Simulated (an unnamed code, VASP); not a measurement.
## SiGe: VASP beside the unnamed code

```
Si Ge
1.0
     3.93473    0.00000    0.00000
    -1.96736    3.40757    0.00000
     0.00000    0.00000    5.93711
Si Ge
2 2
Direct
  0.66667 0.33333 0.87450
  0.33333 0.66667 0.37450
  0.66667 0.33333 0.50050
  0.33333 0.66667 0.00050
```

Alike in both runs: task single point; functional LDA; k mesh 12 × 12 × 6; occupations gaussian, width 0.03 eV; no spin polarisation.

|  | VASP | unnamed code |
| --- | --- | --- |
| version | VASP 6.6.1 | unnamed code |
| potentials or method | VASP PAW LDA potentials, release 64 (Si, Ge_d), cutoff 520 eV | scalar-relativistic, plane waves, PAW |
| valence electrons in the cell | 36 | 36 |

```csv
,VASP,unnamed code,unnamed code less VASP
gap on the k mesh at the Fermi level (eV),none,none,-
pressure (GPa),5.4,5.3,-0.12
"traceless stress, the component that is largest in VASP (GPa)",16.51,16.47,-0.046
rms of the force components (eV/Å),0.824,0.822,-0.0018
```

LDA's correlation is that of Perdew and Zunger in VASP and of Perdew and Wang (1992) in the unnamed code. Atom by atom the forces differ by 0.002 eV/Å (rms over components). A gap of «none» marks a metal or a gap that the smearing closes.

Time and hardware:

- unnamed code: 24 s of wall time on 1 thread of an Arm Neoverse N1, started by `dft run input.yaml --threads 1 --pin off --max-ram 2048MiB --backend cpu --events-out ev --progress --plain --runs-dir out`.

Each time is that of a single run on a shared host, so it is rough. A run may also have computed things that aren't shown. The unnamed code was a development build.
